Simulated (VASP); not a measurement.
**Be2N: single point with PBE**

Be2N:

```
Be N
1.0
     1.71551    0.99045    2.19343
    -1.71551    0.99045    2.19343
     0.00000   -1.98090    2.19343
Be N
2 1
Direct
  0.24674 0.24674 0.24674
  0.75326 0.75326 0.75326
  0.50000 0.50000 0.50000
```

The cell was generated, and may not be a known phase.

```json
{
 "Program": "VASP 6.6.1",
 "Task": "single point",
 "Functional": "PBE",
 "Potentials or basis": "VASP PAW PBE potentials, release 64 (Be, N)",
 "Cutoff": "600 eV",
 "k mesh": "18 × 18 × 18",
 "Occupations": "gaussian, width 0.1 eV",
 "Spin": "no spin polarisation",
 "Dipole correction": "no",
 "Further INCAR settings": "ALGO = Normal; EDIFF = 1e-06; NBANDS = 12"
}
```

The pressure is 0.1 GPa. The largest force is 0.019 eV/Å and the band gap on the k mesh is zero (an odd number of electrons rules out a gap without spin polarisation).

Forces on the atoms (eV/Å):
```
Be   0.000  0.000 -0.019
Be   0.000  0.000  0.019
N    0.000  0.000  0.000
```

Stress tensor (GPa, compression positive):
```
-0.07  0.00  0.00
 0.00 -0.07  0.00
 0.00  0.00  0.29
```

Levels at points of the mesh, in eV from the Fermi level:
| k point | band 1 | band 2 | band 3 | band 4 | band 5 | band 6 | band 7 | band 8 | band 9 | band 10 |
| --- | --- | --- | --- | --- | --- | --- | --- | --- | --- | --- |
| (0.00, 0.00, 0.00) | -19.38 | -4.93 | -4.61 | -4.61 | -2.59 | 0.75 | 0.75 | 7.63 | 10.63 | 10.97 |
| (0.50, 0.00, 0.00) | -18.02 | -10.99 | -5.78 | -4.98 | 0.76 | 3.00 | 3.62 | 6.38 | 6.97 | 12.13 |
| (0.50, 0.50, 0.00) | -17.28 | -9.56 | -8.57 | -6.43 | -2.72 | 4.23 | 5.68 | 6.61 | 10.05 | 10.23 |
| (0.50, 0.50, 0.50) | -16.94 | -10.57 | -6.65 | -6.65 | 0.15 | 0.92 | 0.92 | 4.27 | 10.84 | 10.84 |

Run time: 79 s on 1 thread of Intel Xeon 8481C, on a shared host, peak memory 0.28 GiB.
